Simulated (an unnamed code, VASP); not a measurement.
# Two plane-wave programs on Ti3O4

Contents of POSCAR:

```
Ti3O4
1.0
   -2.0622025767      2.0622025767      4.0790312498
    2.0622025767     -2.0622025767      4.0790312498
    2.0622025767      2.0622025767     -4.0790312498
Ti O
3 4
Direct
    0.2500000000      0.7500000000      0.5000000000
    0.5000000000      0.5000000000      0.0000000000
    0.7500000000      0.2500000000      0.5000000000
    0.0000000000      0.5000000000      0.5000000000
    0.2444122992      0.2444122992      0.0000000000
    0.5000000000      0.0000000000      0.5000000000
    0.7555877008      0.7555877008      0.0000000000
```

INCAR.step1

```
SYSTEM = Ti3O4
  PREC = Accurate
  ENCUT = 520
  ISMEAR = 0
  SIGMA = 0.05
  LREAL = .False.
  LASPH = .True.
  NELM = 100
  NBANDS = 39
  GGA = PE
  ALGO = Normal
  EDIFF = 1E-4
  LWAVE = .True.
  LCHARG = .False.
```

The input INCAR.step2:

```
SYSTEM = Ti3O4
  PREC = Accurate
  ENCUT = 520
  EDIFF = 1E-6
  ISMEAR = 0
  SIGMA = 0.05
  LREAL = .False.
  LASPH = .True.
  NELM = 100
  ALGO = Normal
  ISIF = 2
  LWAVE = .False.
  LCHARG = .False.
  METAGGA = R2SCAN
  LMIXTAU = .True.
  NBANDS = 39
  ISTART = 1
```

File KPOINTS:

```
regular mesh
0
Gamma
  12 12 12
  0 0 0
```

Input for the unnamed code:

```yaml
crystal:
  lattice:
    - [-2.0622025767, 2.0622025767, 4.0790312498]
    - [2.0622025767, -2.0622025767, 4.0790312498]
    - [2.0622025767, 2.0622025767, -4.0790312498]
  atoms:
    - { symbol: Ti, position: [0.25, 0.75, 0.5] }
    - { symbol: Ti, position: [0.5, 0.5, 0.0] }
    - { symbol: Ti, position: [0.75, 0.25, 0.5] }
    - { symbol: O, position: [0.0, 0.5, 0.5] }
    - { symbol: O, position: [0.2444122992, 0.2444122992, 0.0] }
    - { symbol: O, position: [0.5, 0.0, 0.5] }
    - { symbol: O, position: [0.7555877008, 0.7555877008, 0.0] }
basis:
  ecutwfc: 500
  ecutrho_ratio: 4
kpoints:
  mp_grid: { grid: [12, 12, 12] }
  band_path:
    path:
      - [[0.0, 0.0, 0.0], [0.0, 0.0, 0.5], [0.25, 0.25, 0.25], [0.0, 0.5, 0.0], [0.0, 0.0, 0.0], [0.5, 0.5, -0.5], [0.3138982, 0.6861018, -0.3138982]]
      - [[-0.3138982, 0.3138982, 0.3138982], [0.0, 0.0, 0.0]]
      - [[0.0, 0.0, 0.5], [-0.12779639, 0.12779639, 0.5]]
      - [[0.5, 0.5, -0.12779639], [0.5, 0.5, -0.5]]
    npoints: 14
hamiltonian:
  xc: r2scan
scf:
  occupations: { method: gaussian, width: 0.05 }
  n_extra_bands: 23
output:
  forces: true
  stress: true
  eigenvalues: true
  populations: true
  dos: { projected: true, de: 0.02, nscf_kmesh: { grid: [18, 18, 18] } }
  bader: true
```

Alike in both runs: task single point; functional r2SCAN; k mesh 12 × 12 × 12; occupations gaussian, width 0.05 eV; no spin polarisation.

|  | VASP | unnamed code |
| --- | --- | --- |
| version | VASP 6.6.1 | unnamed code |
| potentials or method | VASP PAW PBE potentials, release 64 (Ti_sv, O) | scalar-relativistic, plane waves, PAW |
| plane-wave cutoff (eV) | 520 | 500 |
| valence electrons in the cell | 60 | 60 |

The unnamed code gave:

* gap on the k mesh at the Fermi level (eV): none
* pressure (GPa): 0.0
* traceless stress, the component that is largest in VASP (GPa): 0.00
* rms of the force components (eV/Å): 0.000

Problem. What did VASP give for the same quantities?

Solution. gap on the k mesh at the Fermi level (eV): none; pressure (GPa): 1.6; traceless stress, the component that is largest in VASP (GPa): 0.15; rms of the force components (eV/Å): 0.018.

VASP's potentials were made for PBE, not for r2SCAN. Atom by atom the forces differ by 0.018 eV/Å (rms over components). A gap of «none» marks a metal or a gap that the smearing closes.

Time and hardware:

|  | unnamed code | VASP |
| --- | --- | --- |
| wall time | 89 s | not given |
| run on | 4 threads | 1 core |
| processor | Intel Xeon at 2.7 GHz | Intel Xeon 6975P-C (Granite Rapids) |
| launch command | `dft run input.yaml --threads 4 --pin off --max-ram 10240MiB --backend cpu --events-out ev --progress --plain --runs-dir out` | `mpirun -np 1 vasp_std > vasp.out` |

Each run was timed once on a shared host, so it is rough. A run may also have computed things that aren't shown. The unnamed code was a development build.
